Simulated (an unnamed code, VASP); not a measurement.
# Two plane-wave programs on PdCl4

File INCAR:

```
PREC = Accurate ; ENCUT = 600
EDIFF = 1E-7 ; ISMEAR = 0
SIGMA = 0.15 ; LREAL = F
LASPH = T ; NELM = 100
ALGO = Normal ; ISIF = 3
LWAVE = F ; LCHARG = F
GGA = PE ; IBRION = 2
NSW = 36 ; EDIFFG = -0.08
```

KPOINTS

```
regular mesh
0
Gamma
  3 3 2
```

Contents of POSCAR:

```
PdCl4
1.0
    5.5500671400     -2.8968018200      0.0000000000
    5.5500671400      2.8968018200      0.0000000000
   -2.8489534300      0.0000000000      5.3807322500
Pd Cl
1 4
Direct
    0.0000000000      0.0000000000      0.0000000000
    0.9200000200      0.3400000000      0.9300000100
    0.6600000000      0.0799999800      0.0699999900
    0.3199999900      0.8999999800      0.3100000000
    0.1000000200      0.6800000100      0.6900000000
```

Input for the unnamed code:

```yaml
crystal:
  lattice:
    - [5.55006714, -2.89680182, 0.0]
    - [5.55006714, 2.89680182, 0.0]
    - [-2.84895343, 0.0, 5.38073225]
  atoms:
    - { symbol: Pd, position: [0.0, 0.0, 0.0] }
    - { symbol: Cl, position: [0.92000002, 0.34, 0.93000001] }
    - { symbol: Cl, position: [0.66, 0.07999998, 0.06999999] }
    - { symbol: Cl, position: [0.31999999, 0.89999998, 0.31] }
    - { symbol: Cl, position: [0.10000002, 0.68000001, 0.69] }
basis:
  ecutwfc: 420
kpoints:
  mp_grid: { grid: [3, 3, 2] }
hamiltonian:
  xc: pbe
scf:
  occupations: { method: gaussian, width: 0.15 }
  lower_state_search: "off"
output:
  forces: true
  stress: true
  eigenvalues: true
relax:
  adjacent_minimum: "off"
  f_tol: 0.08
  max_steps: 16
  cell: { stress_tol: 0.8 }
```

Change from the starting cell: species swapped into the OsO4 type (C2, No. 5).

Alike in both runs: task relaxation of cell and atoms; functional PBE; k mesh 3 × 3 × 2; occupations gaussian, width 0.15 eV; no spin polarisation.

|  | VASP | unnamed code |
| --- | --- | --- |
| version | VASP 6.6.1 | unnamed code |
| potentials or method | VASP PAW PBE potentials, release 64 (Pd, Cl), cutoff 600 eV | scalar-relativistic, plane waves, PAW |
| valence electrons in the cell | 38 | 46 |

```csv
,VASP,unnamed code,unnamed code less VASP
relaxed volume (Å³/atom),39.03,36.64,-2.396
relaxed length of the cell vector where the two differ most in proportion (Å),6.342,5.662,-0.6803
```

VASP's potentials hold 38 valence electrons a cell and the unnamed code's 46, so a difference there can come from the potentials and not from the codes.

The k mesh is coarse, so the values compare programs but aren't converged.

Time and hardware:

- unnamed code: 68 s of wall time on 1 thread of an Arm Neoverse V2, started by `dft run input.yaml --threads 1 --pin off --max-ram 2560MiB --backend cpu --events-out ev --progress --plain --runs-dir out`.

Each time is that of a single run on a host shared with other jobs, which can slow it. The unnamed code's time covers its whole relaxation, of 16 steps. The unnamed code was a development build. These times show the scale of the cost.
